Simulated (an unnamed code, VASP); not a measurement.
## Two plane-wave programs on AlAs

Contents of INCAR:

```
SYSTEM = AlAs
PREC = Accurate
ENCUT = 520
EDIFF = 1E-6
ISMEAR = 0
SIGMA = 0.05
LREAL = .FALSE.
LASPH = .TRUE.
NELM = 60
ALGO = Normal
ISIF = 2
LWAVE = .FALSE.
LCHARG = .FALSE.
LDIPOL = .TRUE.
IDIPOL = 3
DIPOL = 0.5 0.5 0.500
GGA = PE
IBRION = 2
NSW = 80
EDIFFG = -0.02
KPAR = 2
```

Contents of KPOINTS:

```
Automatic mesh
0
G
  7 5 1
  0 0 0
```

File POSCAR:

```
AlAs
1.0
    4.0500342343      0.0000000000      0.0000000000
    0.0000000000      5.7276133423      0.0000000000
    0.0000000000      0.0000000000     25.1250855858
Al As
6 6
Direct
    0.5000000000      0.5000000000      0.2985064459
    0.0000000000      0.0000000000      0.3791038675
    0.5000000000      0.5000000000      0.4597012892
    0.0000000000      0.0000000000      0.5402987108
    0.5000000000      0.5000000000      0.6208961325
    0.0000000000      0.0000000000      0.7014935541
    0.0000000000      0.2500000000      0.2985064459
    0.5000000000      0.7500000000      0.3791038675
    0.0000000000      0.2500000000      0.4597012892
    0.5000000000      0.7500000000      0.5402987108
    0.0000000000      0.2500000000      0.6208961325
    0.5000000000      0.7500000000      0.7014935541
```

Input for the unnamed code:

```yaml
crystal:
  lattice:
    - [4.0500342343, 0.0, 0.0]
    - [0.0, 5.7276133423, 0.0]
    - [0.0, 0.0, 25.1250855858]
  atoms:
    - { symbol: Al, position: [0.5, 0.5, 0.2985064459] }
    - { symbol: As, position: [0.0, 0.25, 0.2985064459] }
    - { symbol: Al, position: [0.0, 0.0, 0.3791038675] }
    - { symbol: As, position: [0.5, 0.75, 0.3791038675] }
    - { symbol: Al, position: [0.5, 0.5, 0.4597012892] }
    - { symbol: As, position: [0.0, 0.25, 0.4597012892] }
    - { symbol: Al, position: [0.0, 0.0, 0.5402987108] }
    - { symbol: As, position: [0.5, 0.75, 0.5402987108] }
    - { symbol: Al, position: [0.5, 0.5, 0.6208961325] }
    - { symbol: As, position: [0.0, 0.25, 0.6208961325] }
    - { symbol: Al, position: [0.0, 0.0, 0.7014935541] }
    - { symbol: As, position: [0.5, 0.75, 0.7014935541] }
basis:
  ecutwfc: 420
kpoints:
  mp_grid: { grid: [7, 5, 1] }
hamiltonian:
  xc: pbe
scf:
  occupations: { method: gaussian, width: 0.05 }
output:
  forces: true
  eigenvalues: true
  write_density: true
  write_potential: true
  elf: true
  volumetric_format: npy
relax:
  adjacent_minimum: "off"
  f_tol: 0.02
  max_steps: 60
efield:
  axis: 3
  dipole_correction: true
  ramp_width: 0.04
```

Alike in both runs: task relaxation of the atoms; functional PBE; k mesh 7 × 5 × 1; occupations gaussian, width 0.05 eV; no spin polarisation.

```csv
,VASP,unnamed code
version,VASP 6.6.1,unnamed code
potentials or method,"VASP PAW PBE potentials, release 64 (Al, As)","scalar-relativistic, plane waves, PAW"
plane-wave cutoff (eV),520,420
valence electrons in the cell,48,108
```

The unnamed code gave:

```
gap on the k mesh at the Fermi level, each at its own relaxed structure (eV) : 1.08
```

Q: What did VASP give for the same quantities?

A: gap on the k mesh at the Fermi level, each at its own relaxed structure (eV): 1.06.

VASP's potentials hold 48 valence electrons a cell and the unnamed code's 108, so a difference there can come from the potentials and not from the codes. The unnamed code's warnings: xc potential rough in thin density.

Cost of the runs:

- unnamed code: 9.6 min of wall time on 1 thread of an Intel Xeon at 2.5 GHz (Skylake/Cascade Lake), started by `dft run input.yaml --threads 1 --pin off --max-ram 2560MiB --backend cpu --events-out ev --progress --plain --runs-dir out`.

Each run was timed once on a host shared with other jobs, which can slow it. The unnamed code's time covers its whole relaxation, of 6 steps. The unnamed code was a development build.
